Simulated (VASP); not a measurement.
# BAs in VASP: further runs

BAs is run at these levels: BLYP+D3(BJ), SCAN, LDA; tasks: single point.

Program: VASP 6.6.1. These are calculated values, not measurements. Logs are shortened: lines on timing, memory, paths and dates and some standing lists are left out, and cuts for length are marked.

## Step 1: The cell of the first run

It takes space group F-43m (No. 216, cubic). Conventional cell: a = 4.777 Å, b = 4.777 Å, c = 4.777 Å, α = 90.00°, β = 90.00°, γ = 90.00°. As (site symmetry -43m) has 4 B at 2.07 Å within 2.7 Å. B (site symmetry -43m) has 4 As at 2.07 Å within 2.7 Å.

## Step 2: Single point, BLYP+D3(BJ)

INCAR reads:

```
SYSTEM = BAs
AGGAC = 1.0 ; AGGAX = 1.0
ALDAC = 0.0 ; ALDAX = 1.0
ALGO = Normal ; EDIFF = 1E-6
ENCUT = 500 ; GGA = B5
GGA_COMPAT = .False. ; ISIF = 2
ISMEAR = 0 ; IVDW = 12
LASPH = .True. ; LCHARG = .False.
LREAL = .False. ; LWAVE = .False.
NBANDS = 11 ; NELM = 120
PREC = Accurate ; SIGMA = 0.01
VDW_A1 = 0.4298 ; VDW_A2 = 4.2359
VDW_S6 = 1.0 ; VDW_S8 = 2.6996
```

KPOINTS reads:

```
k-points
0
Gamma
  10 10 10
  0 0 0
```

POSCAR reads:

```
BAs
1.0
    0.0000000000      2.3885000000      2.3885000000
    2.3885000000      0.0000000000      2.3885000000
    2.3885000000      2.3885000000      0.0000000000
As B
1 1
Direct
    0.2500000000      0.2500000000      0.2500000000
    0.0000000000      0.0000000000      0.0000000000
```

Potentials or basis: VASP PAW PBE potentials, release 64 (As, B).

Started as:

```
$ cat potpaw_PBE.64/As/POTCAR potpaw_PBE.64/B/POTCAR > POTCAR
$ mpirun -np 1 vasp_std > vasp.out
```

OUTCAR:

```text
SYSTEM = BAs
   EDIFF = 1E-6
   ENCUT = 500
   GGA = B5
   ISIF = 2
   ISMEAR = 0
   IVDW = 12
   LASPH = .True.
   LREAL = .False.
   NELM = 120
   PREC = Accurate
 IVDW          = 12

 ion  position               nearest neighbor table
   1  0.250  0.250  0.250-   2 2.07   2 2.07   2 2.07   2 2.07
   2  0.000  0.000  0.000-   1 2.07   1 2.07   1 2.07   1 2.07

  LATTYP: Found a face centered cubic cell.
 ALAT       =     4.7770000000

  Lattice vectors:

 A1 = (   0.0000000000,   2.3885000000,   2.3885000000)
 A2 = (   2.3885000000,   0.0000000000,   2.3885000000)
 A3 = (   2.3885000000,   2.3885000000,   0.0000000000)

Analysis of symmetry for initial positions (statically):
=====================================================================
 Subroutine PRICEL returns:
 Original cell was already a primitive cell.

 Routine SETGRP: Setting up the symmetry group for a
 face centered cubic supercell.

 Subroutine GETGRP returns: Found 24 space group operations
 (whereof 24 operations were pure point group operations)
 out of a pool of 48 trial point group operations.

The static configuration has the point symmetry T_d .

Analysis of symmetry for dynamics (positions and initial velocities):
=====================================================================
 Subroutine PRICEL returns:
 Original cell was already a primitive cell.

 Routine SETGRP: Setting up the symmetry group for a
 face centered cubic supercell.

 Subroutine GETGRP returns: Found 24 space group operations
 (whereof 24 operations were pure point group operations)
 out of a pool of 48 trial point group operations.

The dynamic configuration has the point symmetry T_d .

 Subroutine INISYM returns: Found 24 space group operations
 (whereof 24 operations are pure point group operations),
 and found     1 'primitive' translations

----------------------------------------------------------------------------------------

                                     Primitive cell

  volume of cell :      27.2525

  direct lattice vectors                    reciprocal lattice vectors
     0.000000000  2.388500000  2.388500000    -0.209336404  0.209336404  0.209336404
     2.388500000  0.000000000  2.388500000     0.209336404 -0.209336404  0.209336404
     2.388500000  2.388500000  0.000000000     0.209336404  0.209336404 -0.209336404

  length of vectors
     3.377849094  3.377849094  3.377849094     0.362581287  0.362581287  0.362581287

[... 87 lines left out ...]
   ISYM   =      2    0-nonsym 1-usesym 2-fastsym
   POTIM  = 0.5000    time-step for ionic-motion
   TEBEG  =    0.0;   TEEND  =   0.0 temperature during run
   PSTRESS=    0.0 pullay stress
   NELECT =       8.0000    total number of electrons
   NUPDOWN=      -1.0000    fix difference up-down
   EMIN   =  10.00;   EMAX   =-10.00  energy-range for DOS
   EFERMI =   0.00;   METHOD = LEGACY
   ISMEAR =     0;   SIGMA  =   0.01  broadening in eV -4-tet -1-fermi 0-gaus
   EFERMI_NEDOS =   21; number of points for ismear=-14 and -15
   IALGO  =     38    algorithm
   IMIX   =      4    mixing-type and parameters
     AMIX     =   0.40;   BMIX     =  1.00
     AMIX_MAG =   1.60;   BMIX_MAG =  1.00
  volume/ion in A,a.u.               =      13.63        91.95
  Fermi-wavevector in a.u.,A,eV,Ry     =   1.088018  2.056057 16.106360  1.183784
  Thomas-Fermi vector in A             =   2.224191
   LORBIT       =      0    0 simple, 1 ext, 2 COOP (PROOUT), +10 PAW based schemes
   GGA     = B5    functional components
   LHFCALC =     F    Hartree Fock is set to
   AEXX    =    0.0000 exact exchange contribution
   IVDW    =    12    specifies the selected vdW correction
   LEPSILON=     F    determine dielectric tensor
   LRPA    =     F    only Hartree local field effects (RPA)
 non-spin polarized calculation
 Gauss-broadening in eV      SIGMA  =   0.01
  energy-cutoff  :      500.00
  volume of cell :       27.25
 maximum number of plane-waves:       701
 NGX is ok and might be reduce to    28
   NGX = 13   NGY = 13   NGZ = 13

 number of electron       8.0000000 magnetization

 Free energy of the ion-electron system (eV)
  ---------------------------------------------------
  ext. energy  EPLUGINS =         0.00000000
  ---------------------------------------------------
  free energy    TOTEN  =       -10.02296885 eV

  energy without entropy =      -10.02296885  energy(sigma->0) =      -10.02296885

 E-fermi :   6.6499     XC(G=0):  -9.9160

 val. band max:        6.5115909580   @ k =   0.0000   0.0000   0.0000
 cond. band min:       7.9167329986   @ k =   0.4000   0.4000   0.0000
 fundamental gap:      1.4051420407
 Fermi energy:         6.6499273067

 k-point     1 :       0.0000    0.0000    0.0000
  band No.  band energies     occupation
      1      -8.7901      2.00000
      2       6.5116      2.00000
      3       6.5116      2.00000
      4       6.5116      2.00000
      5       9.8831      0.00000
      6       9.8831      0.00000
      7       9.8831      0.00000
      8      11.1896      0.00000
      9      16.4743      0.00000
     10      19.6997      0.00000
     11      19.6997      0.00000
[... 309 lines left out ...]
 k-point    24 :       0.4000    0.3000    0.0000
  band No.  band energies     occupation
      1      -6.1828      2.00000
      2       0.1134      2.00000
      3       2.6275      2.00000
      4       3.0943      2.00000
      5       8.4145      0.00000
      6      10.1388      0.00000
      7      15.3700      0.00000
      8      15.5934      0.00000
      9      18.5876      0.00000
     10      22.5098      0.00000
     11      22.5913      0.00000

 [... further k-points ...]

------------------------ aborting loop because EDIFF is reached ----------------------------------------

 Edisp (eV)   -1.44843

 E8    (eV) :    -1.0202

  FORCE on cell =-STRESS in cart. coord.  units (eV):
  Direction    XX          YY          ZZ          XY          YZ          ZX
  --------------------------------------------------------------------------------------
  -------------------------------------------------------------------------------------
  Total       0.02621     0.02621     0.02621     0.00000     0.00000    -0.00000
  in kB       1.54081     1.54081     1.54081     0.00000     0.00000    -0.00000
  external pressure =        1.54 kB  Pullay stress =        0.00 kB

 VOLUME and BASIS-vectors are now :
 -----------------------------------------------------------------------------
  energy-cutoff  :      500.00
  volume of cell :       27.25
      direct lattice vectors                 reciprocal lattice vectors
     0.000000000  2.388500000  2.388500000    -0.209336404  0.209336404  0.209336404
     2.388500000  0.000000000  2.388500000     0.209336404 -0.209336404  0.209336404
     2.388500000  2.388500000  0.000000000     0.209336404  0.209336404 -0.209336404

 POSITION                                       TOTAL-FORCE (eV/Angst)
 -----------------------------------------------------------------------------------
      1.19425      1.19425      1.19425        -0.000000     -0.000000     -0.000000
      0.00000      0.00000      0.00000         0.000000      0.000000      0.000000
 -----------------------------------------------------------------------------------
    total drift:                               -0.000000     -0.000000     -0.000000

  FREE ENERGIE OF THE ION-ELECTRON SYSTEM (eV)
  ---------------------------------------------------
  free  energy   TOTEN  =       -11.4713998270 eV

  energy  without entropy=      -11.4713998270  energy(sigma->0) =      -11.47139983
```

OSZICAR:

```text
N       E                     dE             d eps       ncg     rms          rms(c)
DAV:   1     0.138756394022E+02    0.13876E+02   -0.37311E+03  1042   0.620E+02
DAV:   2    -0.100509088269E+02   -0.23927E+02   -0.22868E+02  1396   0.106E+02
DAV:   3    -0.107655718728E+02   -0.71466E+00   -0.71269E+00  1291   0.169E+01
DAV:   4    -0.107675352857E+02   -0.19634E-02   -0.19633E-02  1121   0.103E+00
DAV:   5    -0.107675387296E+02   -0.34439E-05   -0.34439E-05  1257   0.460E-02    0.502E+00
DAV:   6    -0.101012585064E+02    0.66628E+00   -0.19281E+00  1106   0.571E+00    0.237E+00
DAV:   7    -0.100313491021E+02    0.69909E-01   -0.20845E-01  1199   0.235E+00    0.101E+00
DAV:   8    -0.100225707107E+02    0.87784E-02   -0.32643E-02  1198   0.102E+00    0.122E-01
DAV:   9    -0.100228529859E+02   -0.28228E-03   -0.88578E-04  1148   0.184E-01    0.784E-02
DAV:  10    -0.100229666310E+02   -0.11365E-03   -0.18518E-04  1090   0.964E-02    0.166E-02
DAV:  11    -0.100229691112E+02   -0.24802E-05   -0.30675E-06  1250   0.135E-02    0.135E-02
DAV:  12    -0.100229688527E+02    0.25851E-06   -0.17503E-06  1068   0.667E-03
   1 F= -.11471400E+02 E0= -.11471400E+02  d E =-.131157E-87
```

It took 19 s on 1 thread of Intel Xeon Platinum 8488C (Sapphire Rapids), shared host; peak memory 0.17 GiB.

What came out:

```
Free energy                : -11.4714 eV
Pressure                   : 0.2 GPa
Band gap on the k mesh     : 1.41 eV (least direct gap 3.37 eV)
Dispersion energy per atom : -0.724 eV
```

Caveat: the PAW data sets were made with another functional, which shifts forces and pressure a little.

## Step 3: Single point, SCAN (last atom moved by 0.08 Å along z, cell strained by +1.5% along z)

INCAR reads:

```
SYSTEM = BAs
  ALGO = Normal
  EDIFF = 1E-7
  EFERMI = MIDGAP
  ENCUT = 670
  GGA_COMPAT = .False.
  ISIF = 2
  ISMEAR = 0
  LASPH = .True.
  LCHARG = .False.
  LMIXTAU = .True.
  LREAL = .False.
  LWAVE = .False.
  METAGGA = SCAN
  NBANDS = 24
  NELM = 120
  PREC = Accurate
  SIGMA = 0.03
```

KPOINTS reads:

```
Automatic mesh
0
Gamma
  16 16 16
  0 0 0
```

POSCAR reads:

```
BAs
1.0
    0.0000000000      2.3885000000      2.4243275000
    2.3885000000      0.0000000000      2.4243275000
    2.3885000000      2.3885000000      0.0000000000
As B
1 1
Direct
    0.7500000000      0.7500000000      0.7500000000
    0.0167469100      0.0167469100     -0.0167469100
```

Potentials or basis: VASP PAW PBE potentials, release 64 (As, B).

Started as:

```
$ cat potpaw_PBE.64/As/POTCAR potpaw_PBE.64/B/POTCAR > POTCAR
$ mpirun -np 1 vasp_std > vasp.out
```

OUTCAR:

```text
SYSTEM = BAs
   EDIFF = 1E-7
   EFERMI = MIDGAP
   ENCUT = 670
   ISIF = 2
   ISMEAR = 0
   LASPH = .True.
   LREAL = .False.
   METAGGA = SCAN
   NELM = 120
   PREC = Accurate

 ion  position               nearest neighbor table
   1  0.750  0.750  0.750-   2 2.03   2 2.03   2 2.13   2 2.13
   2  0.017  0.017  0.983-   1 2.03   1 2.03   1 2.13   1 2.13

  LATTYP: Found a body centered tetragonal cell.
 ALAT       =     3.3778490937
 C/A-ratio  =     1.4354267658

  Lattice vectors:

 A1 = (  -2.3885000000,   0.0000000000,   2.4243275000)
 A2 = (   2.3885000000,   0.0000000000,   2.4243275000)
 A3 = (   0.0000000000,   2.3885000000,  -2.4243275000)

Analysis of symmetry for initial positions (statically):
=====================================================================
 Subroutine PRICEL returns:
 Original cell was already a primitive cell.

 Routine SETGRP: Setting up the symmetry group for a
 body centered tetragonal supercell.

 Subroutine GETGRP returns: Found  4 space group operations
 (whereof  4 operations were pure point group operations)
 out of a pool of 16 trial point group operations.

The static configuration has the point symmetry C_2v.

Analysis of symmetry for dynamics (positions and initial velocities):
=====================================================================
 Subroutine PRICEL returns:
 Original cell was already a primitive cell.

 Routine SETGRP: Setting up the symmetry group for a
 body centered tetragonal supercell.

 Subroutine GETGRP returns: Found  4 space group operations
 (whereof  4 operations were pure point group operations)
 out of a pool of 16 trial point group operations.

The dynamic configuration has the point symmetry C_2v.

 Subroutine INISYM returns: Found  4 space group operations
 (whereof  4 operations are pure point group operations),
 and found     1 'primitive' translations

----------------------------------------------------------------------------------------

[... 117 lines left out ...]
  Thomas-Fermi vector in A             =   2.218678
   LORBIT       =      0    0 simple, 1 ext, 2 COOP (PROOUT), +10 PAW based schemes
   METAGGA = SCAN    functional components
   LHFCALC =     F    Hartree Fock is set to
   AEXX    =    0.0000 exact exchange contribution
   IVDW    =     0    specifies the selected vdW correction
   LEPSILON=     F    determine dielectric tensor
   LRPA    =     F    only Hartree local field effects (RPA)

   CSHIFT  =0.1000    complex shift for real part using Kramers Kronig

   OMEGAMAX=  -1.0    maximum frequency
 non-spin polarized calculation
 Gauss-broadening in eV      SIGMA  =   0.03
  energy-cutoff  :      670.00
  volume of cell :       27.66
 maximum number of plane-waves:      1108
 NGX is ok and might be reduce to    30
   NGX = 15   NGY = 15   NGZ = 15

 number of electron       8.0000000 magnetization

 Free energy of the ion-electron system (eV)
  ---------------------------------------------------
  ext. energy  EPLUGINS =         0.00000000
  ---------------------------------------------------
  free energy    TOTEN  =       -27.80914666 eV

  energy without entropy =      -27.80914666  energy(sigma->0) =      -27.80914666

 E-fermi :   6.7865     XC(G=0): -11.0155

 val. band max:        6.4368829932   @ k =   0.0000   0.0000   0.0000
 cond. band min:       7.1362094008   @ k =   0.3750   0.0000   0.3750
 fundamental gap:      0.6993264075
 Fermi energy:         6.7865461970

 k-point     1 :       0.0000    0.0000    0.0000
  band No.  band energies     occupation
      1     -10.0831      2.00000
      2       5.2253      2.00000
      3       5.7115      2.00000
      4       6.4369      2.00000
      5       8.8581      0.00000
      6       9.3733      0.00000
[... 433 lines left out ...]
      3       3.9788      2.00000
      4       4.8534      2.00000
      5       9.3709      0.00000
      6       9.9283      0.00000
[... 8 lines left out ...]
     15      29.5753      0.00000
     16      30.9568      0.00000

 [... further k-points ...]

 [bands above 16 left out]

------------------------ aborting loop because EDIFF is reached ----------------------------------------

  FORCE on cell =-STRESS in cart. coord.  units (eV):
  Direction    XX          YY          ZZ          XY          YZ          ZX
  --------------------------------------------------------------------------------------
  -------------------------------------------------------------------------------------
  Total       -0.0425991     -0.0425991     -0.7050889     -0.5066588      0.0000000      0.0000000
  in kB       -2.4673957     -2.4673957    -40.8397108    -29.3463692      0.0000000      0.0000000
  external PRESSURE =     -15.2581674 kB  Pullay stress =       0.0000000 kB

 VOLUME and BASIS-vectors are now :
 -----------------------------------------------------------------------------
  energy-cutoff  :      670.00
  volume of cell :       27.66
      direct lattice vectors                 reciprocal lattice vectors
     0.000000000  2.388500000  2.424327500    -0.209336404  0.209336404  0.206242762
     2.388500000  0.000000000  2.424327500     0.209336404 -0.209336404  0.206242762
     2.388500000  2.388500000  0.000000000     0.209336404  0.209336404 -0.206242762

 POSITION                                       TOTAL-FORCE (eV/Angst)
 -----------------------------------------------------------------------------------
      3.58275      3.58275      3.63649         0.000000      0.000000      1.355094
      2.38850      2.38850      0.08120        -0.000000     -0.000000     -1.355094
 -----------------------------------------------------------------------------------
    total drift:                               -0.000000     -0.000000      0.006395

  FREE ENERGIE OF THE ION-ELECTRON SYSTEM (eV)
  ---------------------------------------------------
  free  energy   TOTEN  =       -27.8091466646 eV

  energy  without entropy=      -27.8091466646  energy(sigma->0) =      -27.80914666
```

Wall time 46 min (1 thread of AMD EPYC 9R14 (Zen 4), shared host); peak memory 0.52 GiB.

Results:

```yaml
Free_energy: -27.8091 eV
Pressure: -1.5 GPa
Largest_force: 1.355 eV/Å
Band_gap_on_the_k_mesh: 0.86 eV (least direct gap 2.42 eV)
```

Forces on the atoms (eV/Å):
```
As   0.000  0.000  1.355
B    0.000  0.000 -1.355
```

Caveat: the cell differs from its parent crystal (last atom moved by 0.08 Å along z, cell strained by +1.5% along z); the PAW data sets were made with another functional, which shifts forces and pressure a little.

## Step 4: Single point, LDA

INCAR reads:

```
ALGO     = Normal         # electronic algorithm
EDIFF    = 1E-6           # SCF threshold, eV
ENCUT    = 500            # plane-wave cutoff, eV
GGA_COMPAT= F            
ISIF     = 2              # what is computed and relaxed
ISMEAR   = 0              # smearing method
LASPH    = T              # aspherical terms in the spheres
LCHARG   = F              # write CHGCAR
LREAL    = F              # projectors in reciprocal space
LWAVE    = F              # write WAVECAR
NBANDS   = 11             # bands
NELM     = 120            # most SCF steps
PREC     = Accurate       # precision mode
SIGMA    = 0.01           # smearing width, eV
```

KPOINTS reads:

```
k-points
0
Gamma
  10 10 10
```

POSCAR reads:

```
BAs
1.0
    0.0000000000      2.3885000000      2.3885000000
    2.3885000000      0.0000000000      2.3885000000
    2.3885000000      2.3885000000      0.0000000000
As B
1 1
Direct
    0.2500000000      0.2500000000      0.2500000000
    0.0000000000      0.0000000000      0.0000000000
```

Potentials or basis: VASP PAW LDA potentials, release 64 (As, B).

Started as:

```
$ cat potpaw_LDA.64/As/POTCAR potpaw_LDA.64/B/POTCAR > POTCAR
$ mpirun -np 1 vasp_std > vasp.out
```

Wall time 27 s (1 thread of AMD EPYC 7R43 (Zen 3), shared host); peak memory 0.1 GiB.

It converged, with:

```yaml
Free_energy: -12.9206 eV
Pressure: -3.1 GPa
Band_gap_on_the_k_mesh: 1.12 eV (least direct gap 3.25 eV)
```

Levels at points of the mesh, in eV from the valence-band top:
```
           k point  band 2  band 3  band 4  band 5  band 6  band 7
(0.00, 0.00, 0.00)    0.00    0.00    0.00    3.25    3.25    3.25
(0.50, 0.00, 0.00)   -8.76   -1.82   -1.82    2.69    4.75    4.75
(0.50, 0.50, 0.00)   -8.43   -4.08   -4.08    1.34    1.41   11.23
```

Caveat: the cell stands under tension. A k mesh can miss the band edges.

## Step 5: The runs side by side

```tsv
level	potentials or basis	cell	k mesh	cutoff (eV)	smearing	dipole correction	tolerance level	purpose	gap on the mesh (eV)	pressure (GPa)
BLYP+D3(BJ)	VASP PAW PBE potentials, release 64 (As, B)	a = 3.378 Å, angles 60.0°, 2 atoms, atomic positions A	10 × 10 × 10	500	gaussian 0.01 eV	no	-	-	1.41	0.2
SCAN	VASP PAW PBE potentials, release 64 (As, B)	a = 3.403, b = 3.403, c = 3.378 Å, angles 60.2, 60.2, 59.5°, 2 atoms, atomic positions B	16 × 16 × 16	670	gaussian 0.03 eV	-	standard	energy	0.86	-1.5
LDA	VASP PAW LDA potentials, release 64 (As, B)	a = 3.378 Å, angles 60.0°, 2 atoms, atomic positions A	10 × 10 × 10	500	gaussian 0.01 eV	no	-	-	1.12	-3.1
```

Alike in all rows: task single point; no spin polarisation.

Caveats: the PAW data sets were made with another functional, which shifts forces and pressure a little (at least some runs); the cell stands under tension (at least some runs).

Total energies depend on the potentials used, so only differences within one code and one set of settings carry meaning.
